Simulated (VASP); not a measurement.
# AsRu (Pnma) in VASP: further runs, part 2 of 2

VASP 6.6.1. The steps go on from the part before.

**3. Single point, LDA**

This run uses another cell than the first one, of 16.32 Å³/atom.

File INCAR:

```
SYSTEM = AsRu
PREC = Accurate ; ENCUT = 500
EDIFF = 1E-6 ; ISMEAR = -1
SIGMA = 0.1 ; LREAL = .FALSE.
LASPH = .TRUE. ; NELM = 120
ALGO = Normal ; ISIF = 2
LWAVE = .FALSE. ; LCHARG = .FALSE.
NBANDS = 48 ; GGA_COMPAT = .FALSE.
```

File KPOINTS:

```
Automatic mesh
0
G
  5 8 5
  0 0 0
```

File POSCAR:

```
AsRu
1.0
    5.8622339590      0.0000000000      0.0000000000
    0.0000000000      3.4190240146      0.0000000000
    0.0000000000      0.0000000000      6.5139551667
As Ru
4 4
Direct
    0.6962201500      0.2500000000      0.0699048100
    0.3037798500      0.7500000000      0.9300951900
    0.1962201500      0.2500000000      0.4300951900
    0.8037798500      0.7500000000      0.5699048100
    0.4945708900      0.2500000000      0.7044635600
    0.5054291100      0.7500000000      0.2955364400
    0.9945708900      0.2500000000      0.7955364400
    0.0054291100      0.7500000000      0.2044635600
```

Potentials or basis: VASP PAW LDA potentials, release 64 (As, Ru_pv).

Started as:

```sh
$ cat potpaw_LDA.64/As/POTCAR potpaw_LDA.64/Ru_pv/POTCAR > POTCAR
$ mpirun -np 1 vasp_std > vasp.out
```

OUTCAR:

```text
SYSTEM = AsRu
   PREC = Accurate
   ENCUT = 500
   EDIFF = 1E-6
   ISMEAR = -1
   LREAL = .FALSE.
   LASPH = .TRUE.
   NELM = 120
   ISIF = 2

 ion  position               nearest neighbor table
   1  0.696  0.250  0.070-   7 2.50   6 2.52   6 2.52   8 2.64   8 2.64   5 2.66
   2  0.304  0.750  0.930-   8 2.50   5 2.52   5 2.52   7 2.64   7 2.64   6 2.66
   3  0.196  0.250  0.430-   5 2.50   8 2.52   8 2.52   6 2.64   6 2.64   7 2.66
   4  0.804  0.750  0.570-   6 2.50   7 2.52   7 2.52   5 2.64   5 2.64   8 2.66
   5  0.495  0.250  0.704-   3 2.50   2 2.52   2 2.52   4 2.64   4 2.64   1 2.66   7 2.99   7 2.99
                             6 3.17   6 3.17
   6  0.505  0.750  0.296-   4 2.50   1 2.52   1 2.52   3 2.64   3 2.64   2 2.66   8 2.99   8 2.99
                             5 3.17   5 3.17
   7  0.995  0.250  0.796-   1 2.50   4 2.52   4 2.52   2 2.64   2 2.64   3 2.66   5 2.99   5 2.99
                             8 3.17   8 3.17
   8  0.005  0.750  0.204-   2 2.50   3 2.52   3 2.52   1 2.64   1 2.64   4 2.66   6 2.99   6 2.99
                             7 3.17   7 3.17

  LATTYP: Found a simple orthorhombic cell.
 ALAT       =     3.4190240146
 B/A-ratio  =     1.7145928002
 C/A-ratio  =     1.9052089540

  Lattice vectors:

 A1 = (   0.0000000000,  -3.4190240146,   0.0000000000)
 A2 = (   5.8622339590,   0.0000000000,   0.0000000000)
 A3 = (   0.0000000000,   0.0000000000,   6.5139551667)

Analysis of symmetry for initial positions (statically):
=====================================================================
 Subroutine PRICEL returns:
 Original cell was already a primitive cell.

 Routine SETGRP: Setting up the symmetry group for a
 simple orthorhombic supercell.

 Subroutine GETGRP returns: Found  8 space group operations
 (whereof  2 operations were pure point group operations)
 out of a pool of  8 trial point group operations.

The static configuration has the point symmetry S_2 .
 The point group associated with its full space group is D_2h.

Analysis of symmetry for dynamics (positions and initial velocities):
=====================================================================
 Subroutine PRICEL returns:
 Original cell was already a primitive cell.

 Routine SETGRP: Setting up the symmetry group for a
 simple orthorhombic supercell.

 Subroutine GETGRP returns: Found  8 space group operations
 (whereof  2 operations were pure point group operations)
 out of a pool of  8 trial point group operations.

The dynamic configuration has the point symmetry S_2 .
 The point group associated with its full space group is D_2h.

 Subroutine INISYM returns: Found  8 space group operations
 (whereof  2 operations are pure point group operations),
 and found     1 'primitive' translations

----------------------------------------------------------------------------------------

                                     Primitive cell

  volume of cell :     130.5600

  direct lattice vectors                    reciprocal lattice vectors
     5.862233959  0.000000000  0.000000000     0.170583434  0.000000000  0.000000000
     0.000000000  3.419024015  0.000000000     0.000000000  0.292481128  0.000000000
     0.000000000  0.000000000  6.513955167     0.000000000  0.000000000  0.153516562

  length of vectors
     5.862233959  3.419024015  6.513955167     0.170583434  0.292481128  0.153516562

  position of ions in fractional coordinates (direct lattice)
     0.696220150  0.250000000  0.069904810
     0.303779850  0.750000000  0.930095190
     0.196220150  0.250000000  0.430095190
     0.803779850  0.750000000  0.569904810
     0.494570890  0.250000000  0.704463560
     0.505429110  0.750000000  0.295536440
     0.994570890  0.250000000  0.795536440
[... 64 lines left out ...]
  0.400000  0.250000  0.200000      8.000000
 [... further k-points ...]
   k-points           NKPTS =     45   k-points in BZ     NKDIM =     45   number of bands    NBANDS=     48
   number of dos      NEDOS =    301   number of ions     NIONS =      8
   total plane-waves  NPLWV =  64512
   dimension x,y,z NGX =    48 NGY =   28 NGZ =   48
   dimension x,y,z NGXF=    96 NGYF=   56 NGZF=   96
   ions per type =               4   4
   NGX,Y,Z   is equivalent  to a cutoff of  13.61, 13.61, 12.25 a.u.
   NGXF,Y,Z  is equivalent  to a cutoff of  27.22, 27.23, 24.50 a.u.
 SYSTEM =  AsRu
   PREC   = accura    normal or accurate (medium, high low for compatibility)
   ISTART =      0    job   : 0-new  1-cont  2-samecut
   ICHARG =      2    charge: 1-file 2-atom 10-const
   ISPIN  =      1    spin polarized calculation?
   LNONCOLLINEAR =      F non collinear calculations
   LSORBIT =      F    spin-orbit coupling
   LASPH  =      T    aspherical Exc in radial PAW
   ENCUT  =  500.0 eV  36.75 Ry    6.06 a.u.  10.69  6.23 11.88*2*pi/ulx,y,z
   NELM   =    120;   NELMIN=  2; NELMDL= -5     # of ELM steps
   EDIFF  = 0.1E-05   stopping-criterion for ELM
   LREAL  =      F    real-space projection
   EDIFFG = 0.1E-04   stopping-criterion for IOM
   NSW    =      0    number of steps for IOM
   IBRION =     -1    ionic relax: 0-MD 1-quasi-New 2-CG
   NFREE  =      0    steps in history (QN), initial steepest desc. (CG)
   ISIF   =      2    stress and relaxation
   ISYM   =      2    0-nonsym 1-usesym 2-fastsym
   POTIM  = 0.5000    time-step for ionic-motion
   TEBEG  =    0.0;   TEEND  =   0.0 temperature during run
   PSTRESS=    0.0 pullay stress
   NELECT =      76.0000    total number of electrons
   NUPDOWN=      -1.0000    fix difference up-down
   EMIN   =  10.00;   EMAX   =-10.00  energy-range for DOS
   EFERMI =   0.00;   METHOD = LEGACY
   ISMEAR =    -1;   SIGMA  =   0.10  broadening in eV -4-tet -1-fermi 0-gaus
   EFERMI_NEDOS =   21; number of points for ismear=-14 and -15
   IALGO  =     38    algorithm
   IMIX   =      4    mixing-type and parameters
     AMIX     =   0.40;   BMIX     =  1.00
     AMIX_MAG =   1.60;   BMIX_MAG =  1.00
  volume/ion in A,a.u.               =      16.32       110.13
  Fermi-wavevector in a.u.,A,eV,Ry     =   1.366919  2.583102 25.422032  1.868467
  Thomas-Fermi vector in A             =   2.493017
   LORBIT       =      0    0 simple, 1 ext, 2 COOP (PROOUT), +10 PAW based schemes
   GGA     = CA    functional components
   LHFCALC =     F    Hartree Fock is set to
   AEXX    =    0.0000 exact exchange contribution
   IVDW    =     0    specifies the selected vdW correction
   LEPSILON=     F    determine dielectric tensor
   LRPA    =     F    only Hartree local field effects (RPA)
 non-spin polarized calculation
  energy-cutoff  :      500.00
  volume of cell :      130.56
 maximum number of plane-waves:      3334
 NGX is ok and might be reduce to    48

 number of electron      75.9999992 magnetization

 Free energy of the ion-electron system (eV)
  ---------------------------------------------------
  ext. energy  EPLUGINS =         0.00000000
  ---------------------------------------------------
  free energy    TOTEN  =       -65.88190484 eV

  energy without entropy =      -65.68072425  energy(sigma->0) =      -65.78131455

 E-fermi :   8.8207     XC(G=0): -12.2787

 val. band max:        8.8200084328   @ k =   0.4000   0.5000   0.4000
 cond. band min:       8.8358201782   @ k =   0.2000   0.5000   0.4000
 fundamental gap:      0.0158117454
 Fermi energy:         8.8206908597

 k-point     1 :       0.0000    0.0000    0.0000
  band No.  band energies     occupation
      1     -33.5969      2.00000
      2     -33.5849      2.00000
      3     -33.4320      2.00000
      4     -33.4196      2.00000
      5     -33.4063      2.00000
      6     -33.3838      2.00000
[... 1213 lines left out ...]
     47      12.7783      0.00000
     48      13.2645      0.00000

 [... further k-points ...]
[... 5 lines left out ...]
  --------------------------------------------------------------------------------------
  -------------------------------------------------------------------------------------
  Total      -16.0753459    -13.0269185    -15.1090271      0.0000000      0.0000000      0.0000000
  in kB     -197.2699102   -159.8608863   -185.4116508      0.0000000      0.0000000      0.0000000
  external PRESSURE =    -180.8474824 kB  Pullay stress =       0.0000000 kB

 VOLUME and BASIS-vectors are now :
 -----------------------------------------------------------------------------
  energy-cutoff  :      500.00
  volume of cell :      130.56
      direct lattice vectors                 reciprocal lattice vectors
     5.862233959  0.000000000  0.000000000     0.170583434  0.000000000  0.000000000
     0.000000000  3.419024015  0.000000000     0.000000000  0.292481128  0.000000000
     0.000000000  0.000000000  6.513955167     0.000000000  0.000000000  0.153516562

 POSITION                                       TOTAL-FORCE (eV/Angst)
 -----------------------------------------------------------------------------------
      4.08141      0.85476      0.45536         0.256558     -0.000000      0.120746
      1.78083      2.56427      6.05860        -0.256558     -0.000000     -0.120746
      1.15029      0.85476      2.80162         0.256558     -0.000000     -0.120746
      4.71195      2.56427      3.71233        -0.256558     -0.000000      0.120746
      2.89929      0.85476      4.58884        -0.097720     -0.000000      0.053196
      2.96294      2.56427      1.92511         0.097720      0.000000     -0.053196
      5.83041      0.85476      5.18209        -0.097720     -0.000000     -0.053196
      0.03183      2.56427      1.33187         0.097720     -0.000000      0.053196
 -----------------------------------------------------------------------------------
    total drift:                               -0.000000     -0.000000     -0.000000

  FREE ENERGIE OF THE ION-ELECTRON SYSTEM (eV)
  ---------------------------------------------------
  free  energy   TOTEN  =       -65.8819048386 eV

  energy  without entropy=      -65.6807242521  energy(sigma->0) =      -65.78131455
```

Run time: 5 min. Hardware: 1 thread of Oxide Virtual Turin-like, shared host; peak memory 0.29 GiB.

Results:

- Free energy: -65.8819 eV
- Pressure: -18.1 GPa
- Largest force: 0.284 eV/Å
- Band gap on the k mesh: zero (bands 38 and 39 overlap by 0.31 eV)

Forces on the atoms (eV/Å):
```
As   0.257  0.000  0.121
As  -0.257  0.000 -0.121
As   0.257  0.000 -0.121
As  -0.257  0.000  0.121
Ru  -0.098  0.000  0.053
Ru   0.098  0.000 -0.053
Ru  -0.098  0.000 -0.053
Ru   0.098  0.000  0.053
```

Caveat: the cell stands under tension.
